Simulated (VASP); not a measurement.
Wanted: the native input for a VASP 6.6.1 run.

- Task: single point
- Functional: PBE
- Potentials or basis: VASP PAW PBE potentials, release 64 (La, B)
- Cutoff: 500 eV
- k mesh: 8 × 8 × 8
- Occupations: gaussian, width 0.1 eV
- Spin: no spin polarisation
- Dipole correction: no
- Further INCAR settings: ALGO = Normal; EDIFF = 1e-06; NBANDS = 24

The structure of LaB6 lies in POSCAR:

```
LaB6
1.0
    4.1129014525      0.0000000000      0.0000000000
    0.0000000000      4.1129014525      0.0000000000
    0.0000000000      0.0000000000      4.1129014525
La B
1 6
Direct
    0.5000000000      0.5000000000      0.5000000000
    0.6994250562      0.0000000000      0.0000000000
    0.3005749438      0.0000000000      0.0000000000
    0.0000000000      0.0000000000      0.6994250562
    0.0000000000      0.0000000000      0.3005749438
    0.0000000000      0.3005749438      0.0000000000
    0.0000000000      0.6994250562      0.0000000000
```

These files were run (other wordings do the same):

INCAR

```
SYSTEM = LaB6
ALGO     = Normal         ! electronic algorithm
EDIFF    = 1E-6           ! SCF threshold, eV
ENCUT    = 500            ! plane-wave cutoff, eV
GGA      = PE             ! functional
GGA_COMPAT= .FALSE.      
ISIF     = 2              ! what is computed and relaxed
ISMEAR   = 0              ! smearing method
LASPH    = .TRUE.         ! aspherical terms in the spheres
LCHARG   = .TRUE.         ! write CHGCAR
LELF     = .TRUE.         ! ELF
LMAXMIX  = 6              ! l up to which the mixer works
LREAL    = .FALSE.        ! projectors in reciprocal space
LVHAR    = .TRUE.       
LWAVE    = .FALSE.        ! write WAVECAR
NBANDS   = 24             ! bands
NELM     = 200            ! most SCF steps
PREC     = Accurate       ! precision mode
SIGMA    = 0.1            ! smearing width, eV
```

KPOINTS

```
k-points
0
G
  8 8 8
  0 0 0
```

Potentials or basis: VASP PAW PBE potentials, release 64 (La, B).

The run is started by

```bash
$ cat potpaw_PBE.64/La/POTCAR potpaw_PBE.64/B/POTCAR > POTCAR
$ mpirun -np 1 vasp_std > vasp.out
```

It gave:

```json
{"Pressure": "5.5 GPa", "Largest force": "0.018 eV/Å", "Band gap on the k mesh": "zero (an odd number of electrons rules out a gap without spin polarisation)"}
```

Caveat: the cell stands under pressure; spin-orbit coupling is left out, which moves the levels of the heavy elements; an odd number of electrons without spin polarisation forces a metal; a magnetic or distorted state may lie lower.

Run time: 75 s on 1 thread of Intel Xeon 8481C, on a shared host, peak memory 0.21 GiB.
